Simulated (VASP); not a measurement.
# SnTe (Fm-3m) in VASP: notebook, part 2 of 2

VASP 6.6.1. Earlier steps stand in the parts before.

### 3 Relaxation of cell and atoms, PBE

Input file INCAR:

```
SYSTEM = SnTe
PREC     = Accurate       ! precision mode
ENCUT    = 500            ! plane-wave cutoff, eV
EDIFF    = 1E-7           ! SCF threshold, eV
ISMEAR   = 0              ! smearing method
SIGMA    = 0.01           ! smearing width, eV
LREAL    = .False.        ! projectors in reciprocal space
LASPH    = .True.         ! aspherical terms in the spheres
NELM     = 120            ! most SCF steps
ALGO     = Normal         ! electronic algorithm
ISIF     = 3              ! what is computed and relaxed
LWAVE    = .False.        ! write WAVECAR
LCHARG   = .False.        ! write CHGCAR
GGA      = PE             ! functional
IBRION   = 2              ! ionic algorithm
NSW      = 100            ! ionic steps
EDIFFG   = -0.002         ! ionic threshold
GGA_COMPAT= .False.      
NELMIN   = 4
```

Input file KPOINTS:

```
regular mesh
0
Gamma
  10 10 10
  0 0 0
```

Input file POSCAR:

```
SnTe
1.0
    0.0000000000      3.2049117679      3.2049117679
    3.2049117679      0.0000000000      3.2049117679
    3.2049117679      3.2049117679      0.0000000000
Sn Te
1 1
Direct
    0.0000000000      0.0000000000      0.0000000000
    0.5000000000      0.5000000000      0.5000000000
```

Potentials or basis: VASP PAW PBE potentials, release 64 (Sn_d, Te).

Launch:

```console
$ cat potpaw_PBE.64/Sn_d/POTCAR potpaw_PBE.64/Te/POTCAR > POTCAR
$ mpirun -np 1 vasp_std > vasp.out
```

OUTCAR:

```text
SYSTEM = SnTe
   PREC = Accurate
   ENCUT = 500
   EDIFF = 1E-7
   ISMEAR = 0
   LREAL = .False.
   LASPH = .True.
   NELM = 120
   ISIF = 3
   GGA = PE
   IBRION = 2
   NSW = 100
   EDIFFG = -0.002
   NELMIN = 4

 ion  position               nearest neighbor table
   1  0.000  0.000  0.000-   2 3.20   2 3.20   2 3.20   2 3.20   2 3.20   2 3.20
   2  0.500  0.500  0.500-   1 3.20   1 3.20   1 3.20   1 3.20   1 3.20   1 3.20

  LATTYP: Found a face centered cubic cell.
 ALAT       =     6.4098235358

  Lattice vectors:

 A1 = (   0.0000000000,   3.2049117679,   3.2049117679)
 A2 = (   3.2049117679,   0.0000000000,   3.2049117679)
 A3 = (   3.2049117679,   3.2049117679,   0.0000000000)

Analysis of symmetry for initial positions (statically):
=====================================================================
 Subroutine PRICEL returns:
 Original cell was already a primitive cell.

 Routine SETGRP: Setting up the symmetry group for a
 face centered cubic supercell.

 Subroutine GETGRP returns: Found 48 space group operations
 (whereof 48 operations were pure point group operations)
 out of a pool of 48 trial point group operations.

The static configuration has the point symmetry O_h .

Analysis of symmetry for dynamics (positions and initial velocities):
=====================================================================
 Subroutine PRICEL returns:
 Original cell was already a primitive cell.

 Routine SETGRP: Setting up the symmetry group for a
 face centered cubic supercell.

 Subroutine GETGRP returns: Found 48 space group operations
 (whereof 48 operations were pure point group operations)
 out of a pool of 48 trial point group operations.

The dynamic configuration has the point symmetry O_h .

 Subroutine INISYM returns: Found 48 space group operations
 (whereof 48 operations are pure point group operations),
 and found     1 'primitive' translations

----------------------------------------------------------------------------------------
[... 125 lines left out ...]
 non-spin polarized calculation
 Gauss-broadening in eV      SIGMA  =   0.01
  energy-cutoff  :      500.00
  volume of cell :       65.84
 maximum number of plane-waves:      1695
 NGX is ok and might be reduce to    36

 number of electron      20.0000005 magnetization

 Free energy of the ion-electron system (eV)
  ---------------------------------------------------
  ext. energy  EPLUGINS =         0.00000000
  ---------------------------------------------------
  free energy    TOTEN  =        -7.56495106 eV

  energy without entropy =       -7.56495100  energy(sigma->0) =       -7.56495103

 E-fermi :   6.3527     XC(G=0):  -9.2658

 val. band max:        6.3270783668   @ k =   0.5000   0.0000   0.0000
 cond. band min:       6.3783129680   @ k =   0.5000   0.0000   0.0000
 fundamental gap:      0.0512346012
 Fermi energy:         6.3526957269

 k-point     1 :       0.0000    0.0000    0.0000
  band No.  band energies     occupation
      1     -15.5544      2.00000
      2     -15.5544      2.00000
      3     -15.5514      2.00000
      4     -15.5514      2.00000
      5     -15.5514      2.00000
      6      -6.1012      2.00000
      7       1.4617      2.00000
      8       4.3274      2.00000
      9       4.3274      2.00000
     10       4.3274      2.00000
     11       9.5733      0.00000
     12       9.5733      0.00000
     13       9.5733      0.00000
     14      11.1760      0.00000
[... 377 lines left out ...]
      1     -15.5640      2.00000
      2     -15.5533      2.00000
      3     -15.5521      2.00000
      4     -15.5449      2.00000
      5     -15.5446      2.00000
      6      -5.0271      2.00000
      7      -0.4560      2.00000
      8       2.6046      2.00000
      9       3.1585      2.00000
     10       3.3247      2.00000
     11       9.2070      0.00000
     12      10.0048      0.00000
     13      10.1392      0.00000
     14      10.4360      0.00000

 [... further k-points ...]

------------------------ aborting loop because EDIFF is reached ----------------------------------------

  FORCE on cell =-STRESS in cart. coord.  units (eV):
  Direction    XX          YY          ZZ          XY          YZ          ZX
  --------------------------------------------------------------------------------------
  -------------------------------------------------------------------------------------
  Total        0.0000437      0.0000437      0.0000437      0.0000000     -0.0000000      0.0000000
  in kB        0.0010624      0.0010624      0.0010624      0.0000000     -0.0000000      0.0000000
  external PRESSURE =       0.0010624 kB  Pullay stress =       0.0000000 kB

 VOLUME and BASIS-vectors are now :
 -----------------------------------------------------------------------------
  energy-cutoff  :      500.00
  volume of cell :       65.84
      direct lattice vectors                 reciprocal lattice vectors
     0.000000000  3.204911768  3.204911768    -0.156010535  0.156010535  0.156010535
     3.204911768  0.000000000  3.204911768     0.156010535 -0.156010535  0.156010535
     3.204911768  3.204911768  0.000000000     0.156010535  0.156010535 -0.156010535

 POSITION                                       TOTAL-FORCE (eV/Angst)
 -----------------------------------------------------------------------------------
      0.00000      0.00000      0.00000         0.000000      0.000000      0.000000
      3.20491      3.20491      3.20491         0.000000      0.000000     -0.000000
 -----------------------------------------------------------------------------------
    total drift:                               -0.000000      0.000000      0.000000

  FREE ENERGIE OF THE ION-ELECTRON SYSTEM (eV)
  ---------------------------------------------------
  free  energy   TOTEN  =        -7.5649510641 eV

  energy  without entropy=       -7.5649510004  energy(sigma->0) =       -7.56495103

 reached required accuracy - stopping structural energy minimisation
```

CONTCAR:

```text
SnTe
   1.00000000000000
     0.0000000000000000    3.2049117679000001    3.2049117679000001
     3.2049117679000001    0.0000000000000000    3.2049117679000001
     3.2049117679000001    3.2049117679000001    0.0000000000000000
  Sn              Te
     1     1
Direct
     0.0000000000000000    0.0000000000000000    0.0000000000000000
     0.5000000000000000    0.5000000000000000    0.5000000000000000

  0.00000000E+00  0.00000000E+00  0.00000000E+00
  0.00000000E+00  0.00000000E+00  0.00000000E+00
```

Wall time 82 s (1 thread of Intel Xeon 8481C, shared host); peak memory 0.22 GiB.

Results:

```yaml
Free_energy: -7.5650 eV
Pressure_after_relaxing: 0.0 GPa
Band_gap_on_the_k_mesh: 0.05 eV
```

Final structure:
```xyz
2
Lattice="0.0000 3.2049 3.2049 3.2049 0.0000 3.2049 3.2049 3.2049 0.0000" Properties=species:S:1:pos:R:3 pbc="T T T"
Sn    0.0000    0.0000    0.0000
Te    3.2049    3.2049    3.2049
```

Levels at points of the mesh, in eV from the valence-band top:
| k point | band 8 | band 9 | band 10 | band 11 | band 12 | band 13 |
| --- | --- | --- | --- | --- | --- | --- |
| (0.00, 0.00, 0.00) | -2.00 | -2.00 | -2.00 | 3.25 | 3.25 | 3.25 |
| (0.50, 0.00, 0.00) | -1.68 | -1.68 | 0.00 | 0.05 | 0.45 | 0.45 |
| (0.50, 0.50, 0.00) | -5.21 | -3.49 | -3.49 | 2.38 | 4.69 | 4.69 |

Caveat: the relaxation stopped at its first step, so nothing moved; semilocal functionals underestimate gaps, and a narrow one can read as zero; spin-orbit coupling is left out, which moves the levels of the heavy elements.
